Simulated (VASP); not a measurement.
Runs of VASP 6.6.1 on HfBe2Si2. The structure is that of space group P6/mmm (No. 191), or close to it. The cells are those of the table. The cell was generated, and may not be a known phase.

| task | cell | k mesh | cutoff (eV) | gap on the mesh (eV) | pressure (GPa) | relaxed volume (Å³/atom) |
| --- | --- | --- | --- | --- | --- | --- |
| single point | a = 4.557, b = 4.557, c = 4.162 Å, angles 90.0, 90.0, 120.0°, 5 atoms | 12 × 12 × 10 | 520 | none | (b) | - |
| single point | a = 4.493, b = 4.493, c = 4.277 Å, angles 90.0, 90.0, 120.0°, 5 atoms | 6 × 6 × 4 | 520 | none | 0.0 | - |
| relaxation of cell and atoms | relaxed from a = 3.991, b = 3.991, c = 5.608 Å, angles 90.0, 90.0, 120.0°, 5 atoms | 6 × 6 × 4 | 600 | none | 0.0 | 14.96 |
| relaxation of cell and atoms | relaxed from a = 4.493, b = 4.493, c = 4.277 Å, angles 90.0, 90.0, 120.0°, 5 atoms | 12 × 12 × 10 | 600 | none | 0.0 | 14.94 |
| single point | a = 4.557, b = 4.557, c = 4.162 Å, angles 90.0, 90.0, 120.0°, 5 atoms | 12 × 12 × 10 | 600 | none | (a) | - |
| single point | a = 3.991, b = 3.991, c = 5.608 Å, angles 90.0, 90.0, 120.0°, 5 atoms | 6 × 6 × 4 | 520 | none | 9.5 | - |

Alike in all rows: level PBE; potentials or basis VASP PAW PBE potentials, release 64 (Hf_pv, Be, Si); no spin polarisation; smearing gaussian 0.1 eV.

Q: Fill in the values left out.

A: (a) -0.1; (b) -0.2.

Caveats: some runs use coarse meshes; spin-orbit coupling is left out, which moves the levels of the heavy elements; a cell axis changed by over 15 % at a fixed basis, so the end point is rough (at least some runs); the stress differs along the axes, from -5 to 17 GPa (at least some runs).

A k mesh can miss the band edges, and the runs leave out spin-orbit coupling on Hf.

A gap of «none» marks levels without a gap at the run's occupations.

Wall time of the runs with 5 atoms in the input: PBE single point (4 runs), 39 s to 3.4 min each; PBE cell relaxation (2 runs), 6 to 15 min each. They ran on one MPI rank of Intel Xeon 8259CL or Intel Xeon Platinum 8259CL (Skylake/Cascade Lake). Launch command: `mpirun -np 1 vasp_std > vasp.out`. Each time covers all that its run computed. The hosts were shared with other jobs.
